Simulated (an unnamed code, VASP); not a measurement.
# One calculation of NaZrO2, two programs

```
Na Zr O
1.0
     4.08247    0.00000    0.00000
    -2.04124    3.53552    0.00000
     0.00000    0.00000    4.66421
Na Zr O
1 1 2
Direct
  0.00000 0.00000 0.00000
  0.00000 0.00000 0.50000
  0.33333 0.66667 0.85768
  0.66667 0.33333 0.14232
```

Alike in both runs: task relaxation of cell and atoms; functional PBE; k mesh 6 × 6 × 4; occupations gaussian, width 0.1 eV; no spin polarisation.

|  | VASP | unnamed code |
| --- | --- | --- |
| version | VASP 6.6.1 | unnamed code |
| potentials or method | VASP PAW PBE potentials, release 64 (Na_pv, Zr_sv, O), cutoff 600 eV | scalar-relativistic, plane waves, PAW |
| valence electrons in the cell | 31 | 33 |

VASP gave:

| Item | Value |
| --- | --- |
| gap on the k mesh at the Fermi level, each at its own relaxed structure (eV) | none |
| relaxed volume (Å³/atom) | 12.68 |
| relaxed length of the cell vector where the two differ most in proportion (Å) | 5.926 |

Problem. Estimate the unnamed code's values.

Solution. gap on the k mesh at the Fermi level, each at its own relaxed structure (eV): none; relaxed volume (Å³/atom): 12.73; relaxed length of the cell vector where the two differ most in proportion (Å): 5.973.

A gap of «none» marks a metal or a gap that the smearing closes. VASP's potentials hold 31 valence electrons a cell and the unnamed code's 33, so a difference there can come from the potentials and not from the codes.

Noted on VASP's run: the volume moved by over 15 %.

Run times:

|  | VASP | unnamed code |
| --- | --- | --- |
| wall time | not given | 29 s |
| run on | 1 core | 1 thread |
| processor | Intel Xeon 6975P-C (Granite Rapids) | Arm Neoverse V2 |
| launch command | `mpirun -np 1 vasp_std > vasp.out` | `dft run input.yaml --threads 1 --pin off --max-ram 2560MiB --backend cpu --events-out ev --progress --plain --runs-dir out` |

Each time is that of a single run on a shared host, so it is rough. The unnamed code's time covers its whole relaxation, of 13 steps. The unnamed code was a development build. These times show the scale of the cost.
